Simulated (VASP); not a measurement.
# BeZn15O15 (a cell with a defect) (vacancy hop of O beside Be) in VASP: further runs

The runs below take BeZn15O15 (a cell with a defect) (vacancy hop of O beside Be) through single point, with PBE.

Program: VASP 6.6.1. These are calculated values, not measurements. Logs are shortened: lines on timing, memory, paths and dates and some standing lists are left out, and cuts for length are marked.

## (1) The cell of the first run

The cell holds a defect, 31 atoms: a = 6.560 Å, b = 6.560 Å, c = 10.588 Å, α = 90.00°, β = 90.00°, γ = 120.00°.

## (2) Single point, PBE

INCAR

```
SYSTEM = BeZn15O15
ALGO = Normal ; EDIFF = 1E-6
ENCUT = 520 ; GGA = PE
GGA_COMPAT = .False. ; ISIF = 2
ISMEAR = -1 ; LASPH = .True.
LCHARG = .False. ; LREAL = Auto
LWAVE = .False. ; NBANDS = 157
NELM = 120 ; PREC = Accurate
SIGMA = 0.01
```

KPOINTS

```
k-points
0
Gamma
  1 1 1
  0 0 0
```

POSCAR

```
BeZn15O15
1.0
    6.5598299812     -0.0000000007      0.0000000000
   -3.2799149912      5.6809794093      0.0000000000
    0.0000000000      0.0000000000     10.5880969600
Zn O Be
15 15 1
Direct
    0.3140358743      0.1572431285      0.2620234408
    0.1650579595      0.3298552639      0.0018752152
    0.3486528599      0.1744823529      0.7429065761
    0.1689094032      0.3267797289      0.4939596751
    0.3300103778      0.6652586424      0.2468662392
    0.1649833353      0.8355091237      0.0018866116
    0.3356941958      0.6680368017      0.7530202858
    0.1687994450      0.8425055676      0.4939933359
    0.8195592801      0.1672918048      0.2589820995
    0.6622843987      0.3312624233      0.0033692490
    0.8410152917      0.1725173357      0.7475107626
    0.8194925707      0.6526569372      0.2589705994
    0.6705326053      0.8354498951      0.0022571180
    0.8408898952      0.6687618293      0.7475431736
    0.6611933328      0.8307982239      0.5054785266
    0.1542981070      0.3263022135      0.1922866079
    0.3339850239      0.1671291992      0.9312116383
    0.1763406265      0.3359872647      0.6818278948
    0.3339290071      0.6672145881      0.4360025489
    0.1542248820      0.8284154837      0.1922916097
    0.3331041880      0.6667496331      0.9421242139
    0.1762201198      0.8406413993      0.6818620477
    0.8088673618      0.1881279765      0.4516649871
    0.6425133889      0.3214366231      0.1922238941
    0.8323004895      0.1692497871      0.9357049392
    0.6837778185      0.3420197066      0.6610418273
    0.8087651528      0.6210331869      0.4516599290
    0.6693126880      0.8348983119      0.1938836238
    0.8321952231      0.6633112742      0.9357365173
    0.6711076939      0.8357323591      0.6913498385
    0.7428175486      0.3715701508      0.5152493235
```

Potentials or basis: VASP PAW PBE potentials, release 64 (Zn, O, Be).

The run is started by

```console
cat potpaw_PBE.64/Zn/POTCAR potpaw_PBE.64/O/POTCAR potpaw_PBE.64/Be/POTCAR > POTCAR
mpirun -np 1 vasp_gam > vasp.out
```

OUTCAR:

```text
SYSTEM = BeZn15O15
   EDIFF = 1E-6
   ENCUT = 520
   GGA = PE
   ISIF = 2
   ISMEAR = -1
   LASPH = .True.
   LREAL = Auto
   NELM = 120
   PREC = Accurate

 ion  position               nearest neighbor table
   1  0.314  0.157  0.262-  24 2.01  16 2.01  20 2.01   4 3.04   8 3.04
   2  0.165  0.330  0.002-  21 2.02  25 2.02  16 2.02  17 2.03
   3  0.349  0.174  0.743-  17 2.00  18 2.00  22 2.00  26 2.09
   4  0.169  0.327  0.494-  18 1.99  19 2.03  23 2.11   1 3.04
   5  0.330  0.665  0.247-  19 2.00  28 2.01  20 2.01  16 2.01
   6  0.165  0.836  0.002-  21 2.02  29 2.02  20 2.02  17 2.03
   7  0.336  0.668  0.753-  21 2.00  30 2.01  18 2.03  22 2.03
[... 21 lines left out ...]
  29  0.832  0.663  0.936-  14 1.99   6 2.02  10 2.02  13 2.02
  30  0.671  0.836  0.691-  15 1.97  14 2.00  11 2.00   7 2.01
  31  0.743  0.372  0.515-  26 1.58  23 1.62  27 1.62

  LATTYP: Found a hexagonal cell.
 ALAT       =     6.5598299812
 C/A-ratio  =     1.6140810037

  Lattice vectors:

 A1 = (   6.5598299812,  -0.0000000007,   0.0000000000)
 A2 = (  -3.2799149912,   5.6809794093,   0.0000000000)
 A3 = (   0.0000000000,   0.0000000000,  10.5880969600)

Analysis of symmetry for initial positions (statically):
=====================================================================
 Subroutine PRICEL returns:
 Original cell was already a primitive cell.

 Routine SETGRP: Setting up the symmetry group for a
 hexagonal supercell.

 Subroutine GETGRP returns: Found  1 space group operations
 (whereof  1 operations were pure point group operations)
 out of a pool of 24 trial point group operations.

The static configuration has the point symmetry C_1 .

Analysis of symmetry for dynamics (positions and initial velocities):
=====================================================================
 Subroutine PRICEL returns:
 Original cell was already a primitive cell.

 Routine SETGRP: Setting up the symmetry group for a
 hexagonal supercell.

 Subroutine GETGRP returns: Found  1 space group operations
 (whereof  1 operations were pure point group operations)
 out of a pool of 24 trial point group operations.

The dynamic configuration has the point symmetry C_1 .

 Subroutine INISYM returns: Found  1 space group operations
 (whereof  1 operations are pure point group operations),
 and found     1 'primitive' translations

----------------------------------------------------------------------------------------

                                     Primitive cell

  volume of cell :     394.5788

  direct lattice vectors                    reciprocal lattice vectors
     6.559829981 -0.000000001  0.000000000     0.152442975  0.088012993  0.000000000
    -3.279914991  5.680979409  0.000000000     0.000000000  0.176025986  0.000000000
     0.000000000  0.000000000 10.588096960     0.000000000  0.000000000  0.094445678

  length of vectors
     6.559829981  6.559829982 10.588096960     0.176025986  0.176025986  0.094445678

  position of ions in fractional coordinates (direct lattice)
     0.314035874  0.157243128  0.262023441
     0.165057959  0.329855264  0.001875215
     0.348652860  0.174482353  0.742906576
     0.168909403  0.326779729  0.493959675
     0.330010378  0.665258642  0.246866239
     0.164983335  0.835509124  0.001886612
[... 23 lines left out ...]
     0.671107694  0.835732359  0.691349839
     0.742817549  0.371570151  0.515249324

  ion indices of the primitive-cell ions
   primitive index   ion index
                 1           1
                 2           2
                 3           3
                 4           4
                 5           5
                 6           6
[... 23 lines left out ...]
                30          30
                31          31

----------------------------------------------------------------------------------------

 KPOINTS: k-points

Automatic generation of k-mesh.
 Grid dimensions read from file:
 generate k-points for:    1    1    1

 Generating k-lattice:

  Cartesian coordinates                     Fractional coordinates (reciprocal lattice)
     0.152442975  0.088012993  0.000000000     1.000000000  0.000000000  0.000000000
     0.000000000  0.176025986  0.000000000     0.000000000  1.000000000  0.000000000
     0.000000000  0.000000000  0.094445678     0.000000000  0.000000000  1.000000000

  Length of vectors
     0.176025986  0.176025986  0.094445678

  Shift w.r.t. Gamma in fractional coordinates (k-lattice)
     0.000000000  0.000000000  0.000000000

 Subroutine IBZKPT returns following result:
 ===========================================

 Found      1 irreducible k-points:

 Following reciprocal coordinates:
            Coordinates               Weight
  0.000000  0.000000  0.000000      1.000000
   k-points           NKPTS =      1   k-points in BZ     NKDIM =      1   number of bands    NBANDS=    157
   number of dos      NEDOS =    301   number of ions     NIONS =     31
   total plane-waves  NPLWV = 200000
   dimension x,y,z NGX =    50 NGY =   50 NGZ =   80
   dimension x,y,z NGXF=   100 NGYF=  100 NGZF=  160
   ions per type =              15  15   1
   NGX,Y,Z   is equivalent  to a cutoff of  12.67, 12.67, 12.56 a.u.
   NGXF,Y,Z  is equivalent  to a cutoff of  25.34, 25.34, 25.12 a.u.
 SYSTEM =  BeZn15O15
   PREC   = accura    normal or accurate (medium, high low for compatibility)
   ISTART =      0    job   : 0-new  1-cont  2-samecut
   ICHARG =      2    charge: 1-file 2-atom 10-const
   ISPIN  =      1    spin polarized calculation?
   LNONCOLLINEAR =      F non collinear calculations
   LSORBIT =      F    spin-orbit coupling
   LASPH  =      T    aspherical Exc in radial PAW
   ENCUT  =  520.0 eV  38.22 Ry    6.18 a.u.  12.20 12.20 19.69*2*pi/ulx,y,z
   NELM   =    120;   NELMIN=  2; NELMDL= -5     # of ELM steps
   EDIFF  = 0.1E-05   stopping-criterion for ELM
   LREAL  =      T    real-space projection
   EDIFFG = 0.1E-04   stopping-criterion for IOM
   NSW    =      0    number of steps for IOM
   IBRION =     -1    ionic relax: 0-MD 1-quasi-New 2-CG
   NFREE  =      0    steps in history (QN), initial steepest desc. (CG)
   ISIF   =      2    stress and relaxation
   ISYM   =      2    0-nonsym 1-usesym 2-fastsym
   POTIM  = 0.5000    time-step for ionic-motion
   TEBEG  =    0.0;   TEEND  =   0.0 temperature during run
   PSTRESS=    0.0 pullay stress
   NELECT =     272.0000    total number of electrons
   NUPDOWN=      -1.0000    fix difference up-down
   EMIN   =  10.00;   EMAX   =-10.00  energy-range for DOS
   EFERMI =   0.00;   METHOD = LEGACY
   ISMEAR =    -1;   SIGMA  =   0.01  broadening in eV -4-tet -1-fermi 0-gaus
   EFERMI_NEDOS =   21; number of points for ismear=-14 and -15
   IALGO  =     38    algorithm
   IMIX   =      4    mixing-type and parameters
     AMIX     =   0.40;   BMIX     =  1.00
     AMIX_MAG =   1.60;   BMIX_MAG =  1.00
  volume/ion in A,a.u.               =      12.73        85.90
  Fermi-wavevector in a.u.,A,eV,Ry     =   1.446172  2.732868 28.455401  2.091413
  Thomas-Fermi vector in A             =   2.564271
   LORBIT       =      0    0 simple, 1 ext, 2 COOP (PROOUT), +10 PAW based schemes
   GGA     = PE    functional components
   LHFCALC =     F    Hartree Fock is set to
   AEXX    =    0.0000 exact exchange contribution
   IVDW    =     0    specifies the selected vdW correction
   LEPSILON=     F    determine dielectric tensor
   LRPA    =     F    only Hartree local field effects (RPA)
 non-spin polarized calculation
  energy-cutoff  :      520.00
  volume of cell :      394.58
 maximum number of plane-waves:      5306
 NGX is ok and might be reduce to    50
   NGX = 25   NGY = 25   NGZ = 39

 number of electron     271.9999972 magnetization

 Free energy of the ion-electron system (eV)
  ---------------------------------------------------
  ext. energy  EPLUGINS =         0.00000000
  ---------------------------------------------------
  free energy    TOTEN  =      -135.20211624 eV

  energy without entropy =     -135.20211624  energy(sigma->0) =     -135.20211624

 E-fermi :   1.1302     XC(G=0): -10.4861

 val. band max:        0.8279203010   @ k =   0.0000   0.0000   0.0000
 cond. band min:       2.6224076542   @ k =   0.0000   0.0000   0.0000
 fundamental gap:      1.7944873531
 Fermi energy:         1.1302148973

 k-point     1 :       0.0000    0.0000    0.0000
  band No.  band energies     occupation
      1     -16.8859      2.00000
      2     -16.5247      2.00000
      3     -16.4845      2.00000
      4     -16.4089      2.00000
      5     -16.3736      2.00000
      6     -16.1543      2.00000
[... 140 lines left out ...]
    147       6.4177      0.00000
    148       6.4916      0.00000
 [bands above 148 left out]

------------------------ aborting loop because EDIFF is reached ----------------------------------------

  FORCE on cell =-STRESS in cart. coord.  units (eV):
  Direction    XX          YY          ZZ          XY          YZ          ZX
  --------------------------------------------------------------------------------------
  -------------------------------------------------------------------------------------
  Total        0.8669906     -1.2404012    -11.4616977      1.8259447      1.2442267      2.1588219
  in kB        3.5203941     -5.0366186    -46.5399404      7.4142034      5.0521519      8.7658431
  external PRESSURE =     -16.0187216 kB  Pullay stress =       0.0000000 kB

 VOLUME and BASIS-vectors are now :
 -----------------------------------------------------------------------------
  energy-cutoff  :      520.00
  volume of cell :      394.58
      direct lattice vectors                 reciprocal lattice vectors
     6.559829981 -0.000000001  0.000000000     0.152442975  0.088012993  0.000000000
    -3.279914991  5.680979409  0.000000000     0.000000000  0.176025986  0.000000000
     0.000000000  0.000000000 10.588096960     0.000000000  0.000000000  0.094445678

 POSITION                                       TOTAL-FORCE (eV/Angst)
 -----------------------------------------------------------------------------------
      1.54428      0.89329      2.77433         0.003745      0.001511      0.066432
      0.00085      1.87390      0.01985        -0.000040     -0.000670      0.005516
      1.71482      0.99123      7.86597         0.020116      0.011291      0.000607
      0.03621      1.85643      5.23009         0.035168     -0.021560     -0.033861
     -0.01718      3.77932      2.61384        -0.000059     -0.000827     -0.011171
     -1.65814      4.74651      0.01998        -0.000713     -0.000150      0.004915
[... 23 lines left out ...]
      1.66122      4.74778      7.32008        -0.000226      0.000089      0.017848
      3.65404      2.11088      5.45551        -0.012466     -0.006674     -0.013437
 -----------------------------------------------------------------------------------
    total drift:                               -0.007202     -0.003595     -0.008646

  FREE ENERGIE OF THE ION-ELECTRON SYSTEM (eV)
  ---------------------------------------------------
  free  energy   TOTEN  =      -135.2021162391 eV

  energy  without entropy=     -135.2021162391  energy(sigma->0) =     -135.20211624
```

Run time: 97 s. Hardware: 1 thread of Intel Xeon 6975P-C (Granite Rapids), shared host; peak memory 0.45 GiB.

Results:

```
Free energy            : -135.2021 eV
Pressure               : -1.6 GPa
Largest force          : 0.067 eV/Å
Band gap on the k mesh : 1.79 eV
```

Forces in eV/Å, atoms in the order of the input:
```
Zn   0.004  0.002  0.066
Zn   0.000 -0.001  0.006
Zn   0.020  0.011  0.001
Zn   0.035 -0.022 -0.034
Zn   0.000 -0.001 -0.011
Zn  -0.001  0.000  0.005
Zn  -0.005 -0.002 -0.004
Zn   0.000  0.040 -0.035
Zn  -0.006  0.002  0.012
Zn   0.007  0.005  0.011
Zn  -0.007  0.011  0.002
Zn  -0.001 -0.007  0.012
Zn   0.002  0.001  0.007
Zn   0.007 -0.011  0.001
Zn   0.016  0.009 -0.022
O   -0.011  0.000 -0.010
O   -0.008 -0.004 -0.008
O   -0.002  0.008  0.011
O   -0.004 -0.002 -0.011
O   -0.005 -0.010 -0.009
O   -0.001 -0.001 -0.003
O    0.007 -0.006  0.011
O   -0.021  0.005  0.009
O   -0.004 -0.001  0.008
O   -0.004  0.003  0.000
O   -0.004 -0.002 -0.025
O   -0.006 -0.021  0.008
O    0.007  0.003 -0.001
O    0.000 -0.004  0.000
O    0.000  0.000  0.018
Be  -0.012 -0.007 -0.013
```

Caveat: the k points lie up to 1.11 Å⁻¹ apart.

[end of part 1 of 2]
